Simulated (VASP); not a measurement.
# CoSi2 in VASP: a series of runs, part 2 of 2

VASP 6.6.1. Earlier steps stand in the parts before.

## Step 3: Single point, PBE

This run uses another cell than the first one, of 12.83 Å³/atom.

INCAR

```
PREC = Accurate
ENCUT = 520
EDIFF = 1E-6
ISMEAR = 0
SIGMA = 0.1
LREAL = F
LASPH = T
NELM = 60
ALGO = Normal
ISIF = 2
LWAVE = F
LCHARG = F
GGA = PE
NBANDS = 26
```

KPOINTS

```
Automatic mesh
0
Gamma
  10 10 8
```

POSCAR

```
CoSi2
1.0
    2.6799390584      2.6799390584      0.0000000000
   -2.6799390584      2.6799390584      0.0000000000
    0.0000000000      0.0000000000      5.3598781167
Co Si
2 4
Direct
    0.0000000000      0.0000000000      0.0000000000
    0.5000000000      0.5000000000      0.5000000000
    0.0000000000      0.5000000000      0.7500000000
    0.5000000000      0.0000000000      0.7500000000
    0.5000000000      0.0000000000      0.2500000000
    0.0000000000      0.5000000000      0.2500000000
```

Potentials or basis: VASP PAW PBE potentials, release 64 (Co, Si).

Command:

```bash
$ cat potpaw_PBE.64/Co/POTCAR potpaw_PBE.64/Si/POTCAR > POTCAR
$ mpirun -np 1 vasp_std > vasp.out
```

OUTCAR:

```text
PREC = Accurate
   ENCUT = 520
   EDIFF = 1E-6
   ISMEAR = 0
   LREAL = F
   LASPH = T
   NELM = 60
   ISIF = 2
   GGA = PE

 ion  position               nearest neighbor table
   1  0.000  0.000  0.000-   3 2.32   4 2.32   5 2.32   6 2.32   3 2.32   6 2.32   4 2.32   5 2.32

   2  0.500  0.500  0.500-   3 2.32   4 2.32   5 2.32   6 2.32   4 2.32   5 2.32   3 2.32   6 2.32

   3  0.000  0.500  0.750-   1 2.32   2 2.32   1 2.32   2 2.32   6 2.68   6 2.68   4 2.68   4 2.68
                             4 2.68   4 2.68
   4  0.500  0.000  0.750-   1 2.32   2 2.32   2 2.32   1 2.32   5 2.68   5 2.68   3 2.68   3 2.68
                             3 2.68   3 2.68
   5  0.500  0.000  0.250-   1 2.32   2 2.32   2 2.32   1 2.32   4 2.68   4 2.68   6 2.68   6 2.68
[... 921 lines left out ...]
  Total       -0.0989003     -0.0989003      0.0321167      0.0000000      0.0000000      0.0000000
  in kB       -2.0581321     -2.0581321      0.6683540      0.0000000      0.0000000      0.0000000
  external PRESSURE =      -1.1493034 kB  Pullay stress =       0.0000000 kB

 VOLUME and BASIS-vectors are now :
 -----------------------------------------------------------------------------
  energy-cutoff  :      520.00
  volume of cell :       76.99
      direct lattice vectors                 reciprocal lattice vectors
     2.679939058  2.679939058  0.000000000     0.186571407  0.186571407  0.000000000
    -2.679939058  2.679939058  0.000000000    -0.186571407  0.186571407  0.000000000
     0.000000000  0.000000000  5.359878117     0.000000000  0.000000000  0.186571407

 POSITION                                       TOTAL-FORCE (eV/Angst)
 -----------------------------------------------------------------------------------
      0.00000      0.00000      0.00000         0.000000     -0.000000      0.000000
      0.00000      2.67994      2.67994         0.000000      0.000000     -0.000000
     -1.33997      1.33997      4.01991        -0.000000     -0.000000      0.000000
      1.33997      1.33997      4.01991        -0.000000     -0.000000     -0.000000
      1.33997      1.33997      1.33997        -0.000000     -0.000000     -0.000000
     -1.33997      1.33997      1.33997        -0.000000     -0.000000     -0.000000
 -----------------------------------------------------------------------------------
    total drift:                               -0.000000      0.000000      0.000000

  FREE ENERGIE OF THE ION-ELECTRON SYSTEM (eV)
  ---------------------------------------------------
  free  energy   TOTEN  =       -38.5983544426 eV

  energy  without entropy=      -38.5895705259  energy(sigma->0) =      -38.59396248
```

OSZICAR:

```text
N       E                     dE             d eps       ncg     rms          rms(c)
DAV:   1     0.191586502860E+03    0.19159E+03   -0.14093E+04  5468   0.132E+03
DAV:   2    -0.271687103876E+02   -0.21876E+03   -0.20465E+03  5496   0.289E+02
DAV:   3    -0.409761913839E+02   -0.13807E+02   -0.13183E+02  6808   0.839E+01
DAV:   4    -0.414171428140E+02   -0.44095E+00   -0.43791E+00  6864   0.142E+01
DAV:   5    -0.414336372721E+02   -0.16494E-01   -0.16479E-01  7588   0.278E+00    0.202E+01
DAV:   6    -0.486478902109E+02   -0.72143E+01   -0.58097E+01  6858   0.126E+02    0.253E+01
DAV:   7    -0.384990355878E+02    0.10149E+02   -0.26591E+01  6654   0.103E+02    0.544E+00
DAV:   8    -0.387218273430E+02   -0.22279E+00   -0.35110E+00  6500   0.990E+00    0.353E+00
DAV:   9    -0.385996927277E+02    0.12213E+00   -0.31488E-01  6842   0.894E+00    0.869E-01
DAV:  10    -0.385990263457E+02    0.66638E-03   -0.23955E-02  7420   0.140E+00    0.400E-01
DAV:  11    -0.385983234055E+02    0.70294E-03   -0.42544E-03  7028   0.102E+00    0.102E-01
DAV:  12    -0.385983748349E+02   -0.51429E-04   -0.52950E-04  6966   0.332E-01    0.543E-02
DAV:  13    -0.385983542592E+02    0.20576E-04   -0.72252E-05  8106   0.120E-01    0.244E-02
DAV:  14    -0.385983540505E+02    0.20864E-06   -0.13570E-05  8420   0.400E-02    0.685E-03
DAV:  15    -0.385983544426E+02   -0.39203E-06   -0.62601E-07  3464   0.643E-03
   1 F= -.38598354E+02 E0= -.38593962E+02  d E =-.878392E-02
```

Run time: 80 s. Hardware: 1 thread of Intel Xeon 6975P-C (Granite Rapids), shared host; peak memory 0.3 GiB.

What came out:

| Property | Result |
| --- | --- |
| Free energy | -38.5984 eV |
| Pressure | -0.1 GPa |
| Band gap on the k mesh | zero (bands 17 and 18 overlap by 3.04 eV) |

Caveat: the run has no spin polarisation. Spin polarisation is off, so any magnetic state and its effect on volume and gap are missing.
